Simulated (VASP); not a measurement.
# Ti (Pm-3m) in VASP: single point with LDA

Aim: the single point of Ti with LDA.

Everything below comes from runs of VASP 6.6.1. Logs are shortened: lines on timing, memory, paths and dates and some standing lists are left out, and cuts for length are marked.

**1. The cell of the first run**

It takes space group Pm-3m (No. 221, cubic). Conventional cell: a = 4.006 Å, b = 4.006 Å, c = 4.006 Å, α = 90.00°, β = 90.00°, γ = 90.00°. Within 5.3 Å of Ti (site symmetry m-3m) lie 6 Ti at 4.01 Å.

This isn't the form of Ti at room conditions, which is hcp.

**2. Single point, LDA**

Contents of INCAR:

```
PREC = Accurate
ENCUT = 500
EDIFF = 1E-6
ISMEAR = 0
SIGMA = 0.1
LREAL = F
LASPH = T
NELM = 120
ALGO = Normal
ISIF = 2
LWAVE = F
LCHARG = F
NBANDS = 12
GGA_COMPAT = F
```

Contents of KPOINTS:

```
Automatic mesh
0
Gamma
  6 6 6
```

Contents of POSCAR:

```
Ti
1.0
    4.0060000000      0.0000000000      0.0000000000
    0.0000000000      4.0060000000      0.0000000000
    0.0000000000      0.0000000000      4.0060000000
Ti
1
Direct
    0.0000000000      0.0000000000      0.0000000000
```

Potentials or basis: VASP PAW LDA potentials, release 64 (Ti_sv).

The run is started by

```
> cat potpaw_LDA.64/Ti_sv/POTCAR > POTCAR
> mpirun -np 1 vasp_std > vasp.out
```

OUTCAR:

```text
PREC = Accurate
   ENCUT = 500
   EDIFF = 1E-6
   ISMEAR = 0
   LREAL = F
   LASPH = T
   NELM = 120
   ISIF = 2

 ion  position               nearest neighbor table
   1  0.000  0.000  0.000-

  LATTYP: Found a simple cubic cell.
 ALAT       =     4.0060000000

  Lattice vectors:

 A1 = (   4.0060000000,   0.0000000000,   0.0000000000)
 A2 = (   0.0000000000,   4.0060000000,   0.0000000000)
 A3 = (   0.0000000000,   0.0000000000,   4.0060000000)

Analysis of symmetry for initial positions (statically):
=====================================================================
 Subroutine PRICEL returns:
 Original cell was already a primitive cell.

 Routine SETGRP: Setting up the symmetry group for a
 simple cubic supercell.

 Subroutine GETGRP returns: Found 48 space group operations
 (whereof 48 operations were pure point group operations)
 out of a pool of 48 trial point group operations.

The static configuration has the point symmetry O_h .

Analysis of symmetry for dynamics (positions and initial velocities):
=====================================================================
 Subroutine PRICEL returns:
 Original cell was already a primitive cell.

 Routine SETGRP: Setting up the symmetry group for a
 simple cubic supercell.

 Subroutine GETGRP returns: Found 48 space group operations
 (whereof 48 operations were pure point group operations)
 out of a pool of 48 trial point group operations.

The dynamic configuration has the point symmetry O_h .

 Subroutine INISYM returns: Found 48 space group operations
 (whereof 48 operations are pure point group operations),
 and found     1 'primitive' translations

----------------------------------------------------------------------------------------

                                     Primitive cell

  volume of cell :      64.2884

  direct lattice vectors                    reciprocal lattice vectors
     4.006000000  0.000000000  0.000000000     0.249625562  0.000000000  0.000000000
     0.000000000  4.006000000  0.000000000     0.000000000  0.249625562  0.000000000
     0.000000000  0.000000000  4.006000000     0.000000000  0.000000000  0.249625562

  length of vectors
     4.006000000  4.006000000  4.006000000     0.249625562  0.249625562  0.249625562

  position of ions in fractional coordinates (direct lattice)
     0.000000000  0.000000000  0.000000000

  ion indices of the primitive-cell ions
   primitive index   ion index
                 1           1

----------------------------------------------------------------------------------------

 KPOINTS: Automatic mesh

Automatic generation of k-mesh.
 Grid dimensions read from file:
 generate k-points for:    6    6    6

 Generating k-lattice:

  Cartesian coordinates                     Fractional coordinates (reciprocal lattice)
     0.041604260  0.000000000  0.000000000     0.166666667  0.000000000  0.000000000
     0.000000000  0.041604260  0.000000000     0.000000000  0.166666667  0.000000000
     0.000000000  0.000000000  0.041604260     0.000000000  0.000000000  0.166666667

  Length of vectors
     0.041604260  0.041604260  0.041604260

  Shift w.r.t. Gamma in fractional coordinates (k-lattice)
     0.000000000  0.000000000  0.000000000

 Subroutine IBZKPT returns following result:
 ===========================================

 Found     20 irreducible k-points:

 Following reciprocal coordinates:
            Coordinates               Weight
  0.000000  0.000000  0.000000      1.000000
  0.166667  0.000000  0.000000      6.000000
  0.333333  0.000000  0.000000      6.000000
  0.500000  0.000000  0.000000      3.000000
  0.166667  0.166667  0.000000     12.000000
  0.333333  0.166667  0.000000     24.000000
[... 12 lines left out ...]
  0.500000  0.500000  0.333333      6.000000
  0.500000  0.500000  0.500000      1.000000
   k-points           NKPTS =     20   k-points in BZ     NKDIM =     20   number of bands    NBANDS=     12
   number of dos      NEDOS =    301   number of ions     NIONS =      1
   total plane-waves  NPLWV =  27000
   dimension x,y,z NGX =    30 NGY =   30 NGZ =   30
   dimension x,y,z NGXF=    60 NGYF=   60 NGZF=   60
   ions per type =               1
   NGX,Y,Z   is equivalent  to a cutoff of  12.45, 12.45, 12.45 a.u.
   NGXF,Y,Z  is equivalent  to a cutoff of  24.90, 24.90, 24.90 a.u.
 SYSTEM =  unknown system
   PREC   = accura    normal or accurate (medium, high low for compatibility)
   ISTART =      0    job   : 0-new  1-cont  2-samecut
   ICHARG =      2    charge: 1-file 2-atom 10-const
   ISPIN  =      1    spin polarized calculation?
   LNONCOLLINEAR =      F non collinear calculations
   LSORBIT =      F    spin-orbit coupling
   LASPH  =      T    aspherical Exc in radial PAW
   ENCUT  =  500.0 eV  36.75 Ry    6.06 a.u.   7.30  7.30  7.30*2*pi/ulx,y,z
   NELM   =    120;   NELMIN=  2; NELMDL= -5     # of ELM steps
   EDIFF  = 0.1E-05   stopping-criterion for ELM
   LREAL  =      F    real-space projection
   EDIFFG = 0.1E-04   stopping-criterion for IOM
   NSW    =      0    number of steps for IOM
   IBRION =     -1    ionic relax: 0-MD 1-quasi-New 2-CG
   NFREE  =      0    steps in history (QN), initial steepest desc. (CG)
   ISIF   =      2    stress and relaxation
   ISYM   =      2    0-nonsym 1-usesym 2-fastsym
   POTIM  = 0.5000    time-step for ionic-motion
   TEBEG  =    0.0;   TEEND  =   0.0 temperature during run
   PSTRESS=    0.0 pullay stress
   NELECT =      12.0000    total number of electrons
   NUPDOWN=      -1.0000    fix difference up-down
   EMIN   =  10.00;   EMAX   =-10.00  energy-range for DOS
   EFERMI =   0.00;   METHOD = LEGACY
   ISMEAR =     0;   SIGMA  =   0.10  broadening in eV -4-tet -1-fermi 0-gaus
   EFERMI_NEDOS =   21; number of points for ismear=-14 and -15
   IALGO  =     38    algorithm
   IMIX   =      4    mixing-type and parameters
     AMIX     =   0.40;   BMIX     =  1.00
     AMIX_MAG =   1.60;   BMIX_MAG =  1.00
  volume/ion in A,a.u.               =      64.29       433.84
  Fermi-wavevector in a.u.,A,eV,Ry     =   0.935602  1.768031 11.909865  0.875350
  Thomas-Fermi vector in A             =   2.062526
   LORBIT       =      0    0 simple, 1 ext, 2 COOP (PROOUT), +10 PAW based schemes
   GGA     = CA    functional components
   LHFCALC =     F    Hartree Fock is set to
   AEXX    =    0.0000 exact exchange contribution
   IVDW    =     0    specifies the selected vdW correction
   LEPSILON=     F    determine dielectric tensor
   LRPA    =     F    only Hartree local field effects (RPA)
 non-spin polarized calculation
 Gauss-broadening in eV      SIGMA  =   0.10
  energy-cutoff  :      500.00
  volume of cell :       64.29
 maximum number of plane-waves:      1654
 NGX is ok and might be reduce to    30

 number of electron      11.9999995 magnetization

 Free energy of the ion-electron system (eV)
  ---------------------------------------------------
  ext. energy  EPLUGINS =         0.00000000
  ---------------------------------------------------
  free energy    TOTEN  =        -3.66940758 eV

  energy without entropy =       -3.61726582  energy(sigma->0) =       -3.64333670

 E-fermi :  -0.2278     XC(G=0):  -6.6462

 val. band max:       -0.2495135991   @ k =   0.3333   0.3333   0.1667
 cond. band min:      -0.2276643891   @ k =   0.3333   0.1667   0.1667
 fundamental gap:      0.0218492100
 Fermi energy:        -0.2278391343

 k-point     1 :       0.0000    0.0000    0.0000
  band No.  band energies     occupation
      1     -57.4362      2.00000
      2     -34.0482      2.00000
      3     -34.0482      2.00000
      4     -34.0482      2.00000
      5      -3.0303      2.00000
      6      -0.4642      1.99917
      7      -0.4642      1.99917
      8       0.4497      0.00000
      9       0.4497      0.00000
     10       0.4497      0.00000
     11       6.2478      0.00000
     12       6.2478      0.00000

 k-point     2 :       0.1667    0.0000    0.0000
  band No.  band energies     occupation
      1     -57.4361      2.00000
      2     -34.0507      2.00000
      3     -34.0480      2.00000
      4     -34.0480      2.00000
      5      -2.7677      2.00000
      6      -0.4365      1.99683
      7      -0.3857      1.97444
      8       0.3754      0.00000
      9       0.3754      0.00000
     10       0.4557      0.00000
     11       4.3618      0.00000
     12       6.5710      0.00000

 k-point     3 :       0.3333    0.0000    0.0000
  band No.  band energies     occupation
      1     -57.4359      2.00000
      2     -34.0556      2.00000
      3     -34.0477      2.00000
      4     -34.0477      2.00000
      5      -2.0653      2.00000
      6      -0.3800      1.96863
      7      -0.1951      0.64314
      8       0.2369      0.00000
      9       0.2369      0.00000
     10       0.4677      0.00000
     11       2.1707      0.00000
     12       7.3862      0.00000
[... 226 lines left out ...]
 k-point    19 :       0.5000    0.5000    0.3333
  band No.  band energies     occupation
      1     -57.4350      2.00000
      2     -34.0567      2.00000
      3     -34.0567      2.00000
      4     -34.0541      2.00000
      5      -0.3749      1.96239
      6      -0.2191      0.90205
      7      -0.2191      0.90205
      8       0.3428      0.00000
      9       0.6843      0.00000
     10       2.4679      0.00000
     11       2.7918      0.00000
     12       2.7918      0.00000

 k-point    20 :       0.5000    0.5000    0.5000
  band No.  band energies     occupation
      1     -57.4349      2.00000
      2     -34.0565      2.00000
      3     -34.0565      2.00000
      4     -34.0565      2.00000
      5      -0.3193      1.80394
      6      -0.3193      1.80394
      7      -0.3193      1.80394
      8       0.6881      0.00000
      9       0.6881      0.00000
     10       3.2637      0.00000
     11       3.2637      0.00000
     12       3.2637      0.00000

------------------------ aborting loop because EDIFF is reached ----------------------------------------

  FORCE on cell =-STRESS in cart. coord.  units (eV):
  Direction    XX          YY          ZZ          XY          YZ          ZX
  --------------------------------------------------------------------------------------
  -------------------------------------------------------------------------------------
  Total       -3.4085572     -3.4085572     -3.4085572      0.0000000      0.0000000     -0.0000000
  in kB      -84.9470555    -84.9470555    -84.9470555      0.0000000      0.0000000     -0.0000000
  external PRESSURE =     -84.9470555 kB  Pullay stress =       0.0000000 kB

 VOLUME and BASIS-vectors are now :
 -----------------------------------------------------------------------------
  energy-cutoff  :      500.00
  volume of cell :       64.29
      direct lattice vectors                 reciprocal lattice vectors
     4.006000000  0.000000000  0.000000000     0.249625562  0.000000000  0.000000000
     0.000000000  4.006000000  0.000000000     0.000000000  0.249625562  0.000000000
     0.000000000  0.000000000  4.006000000     0.000000000  0.000000000  0.249625562

 POSITION                                       TOTAL-FORCE (eV/Angst)
 -----------------------------------------------------------------------------------
      0.00000      0.00000      0.00000         0.000000      0.000000      0.000000
 -----------------------------------------------------------------------------------
    total drift:                                0.000000      0.000000     -0.000000

  FREE ENERGIE OF THE ION-ELECTRON SYSTEM (eV)
  ---------------------------------------------------
  free  energy   TOTEN  =        -3.6694075846 eV

  energy  without entropy=       -3.6172658182  energy(sigma->0) =       -3.64333670
```

It took 14 s on 1 thread of Intel Xeon (Emerald Rapids), shared host; peak memory 0.15 GiB.

What came out:

| Property | Result |
| --- | --- |
| Free energy | -3.6694 eV |
| Pressure | -8.5 GPa |
| Band gap on the k mesh | zero (bands 6 and 7 overlap by 0.34 eV) |

Caveat: the cell stands under tension.

The gap in the log of VASP goes by the Fermi energy; the results here count the filled bands.